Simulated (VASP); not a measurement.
A run of VASP 6.6.1 is set up as follows.

File INCAR:

```
ALGO     = Normal         # electronic algorithm
EDIFF    = 1E-6           # SCF threshold, eV
ENCUT    = 600            # plane-wave cutoff, eV
GGA      = PS             # functional
GGA_COMPAT= False        
ISIF     = 2              # what is computed and relaxed
ISMEAR   = 0              # smearing method
LASPH    = True           # aspherical terms in the spheres
LCHARG   = True           # write CHGCAR
LELF     = True           # ELF
LREAL    = False          # projectors in reciprocal space
LVHAR    = True         
LWAVE    = False          # write WAVECAR
NBANDS   = 11             # bands
NELM     = 120            # most SCF steps
PREC     = Accurate       # precision mode
SIGMA    = 0.01           # smearing width, eV
```

KPOINTS

```
k-points
0
Gamma
  10 10 10
```

The input POSCAR:

```
MgO
1.0
    0.0000000000      2.0929571118      2.0929571118
    2.0929571118      0.0000000000      2.0929571118
    2.0929571118      2.0929571118      0.0000000000
Mg O
1 1
Direct
    0.0000000000      0.0000000000      0.0000000000
    0.5000000000      0.5000000000      0.5000000000
```

Potentials or basis: VASP PAW PBE potentials, release 64 (Mg, O).

Run with:

```console
$ cat potpaw_PBE.64/Mg/POTCAR potpaw_PBE.64/O/POTCAR > POTCAR
$ mpirun -np 1 vasp_std > vasp.out
```

(1) Estimate the pressure.

(2) Predict the band gap on the k mesh.

Answers

(1) 2.6 GPa.

(2) 4.82 eV.

Caveat: the PAW data sets were made with another functional, which shifts forces and pressure a little.

Time and hardware: the PBEsol single point behind this (2 atoms in its input) needed 9.8 s of wall time on one MPI rank of Intel Xeon 8481C. The host was shared, so the time is rough.
